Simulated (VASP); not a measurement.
Here is a VASP 6.6.1 calculation.

Contents of INCAR:

```
SYSTEM = CmAs
ALGO = Fast
EDIFF = 1E-6
ENCUT = 520
GGA = PS
ISIF = 2
ISMEAR = 0
ISPIN = 2
LASPH = .TRUE.
LCHARG = .FALSE.
LMAXMIX = 6
LORBIT = 11
LREAL = .FALSE.
LWAVE = .FALSE.
MAGMOM = 7.3 0
NBANDS = 22
NELM = 150
PREC = Accurate
SIGMA = 0.05
```

Contents of KPOINTS:

```
k-points
0
G
  8 8 8
  0 0 0
```

File POSCAR:

```
CmAs
1.0
    0.0000000000      3.2425620731      3.2425620731
    3.2425620731      0.0000000000      3.2425620731
    3.2425620731      3.2425620731      0.0000000000
Cm As
1 1
Direct
    0.0000000000      0.0000000000      0.0000000000
    0.2500000000      0.2500000000      0.2500000000
```

Potentials or basis: VASP PAW PBE potentials, release 64 (Cm, As).

Launch:

```console
$ cat potpaw_PBE.64/Cm/POTCAR potpaw_PBE.64/As/POTCAR > POTCAR
$ mpirun -np 1 vasp_std > vasp.out
```

**Question.** What does it give for the pressure?

**Answer.** -0.4 GPa.

**Question.** Predict the band gap on the k mesh.

**Answer.** Zero (filled and empty bands overlap).

**Question.** Estimate the site moments.

**Answer.** Cm +6.74; As -0.05 μB.

**Question.** What does it give for the net moment?

**Answer.** 7.00 μB per cell.

Caveat: the magnetic or orbital state may not be the lowest; the PAW data sets were made with another functional, which shifts forces and pressure a little; spin-orbit coupling is left out, which moves the levels of the heavy elements.

The PBEsol single point behind this (2 atoms in its input) took 1.9 min of wall time on one MPI rank of Intel Xeon 6975P-C (Granite Rapids). The host was shared, so the time is rough.
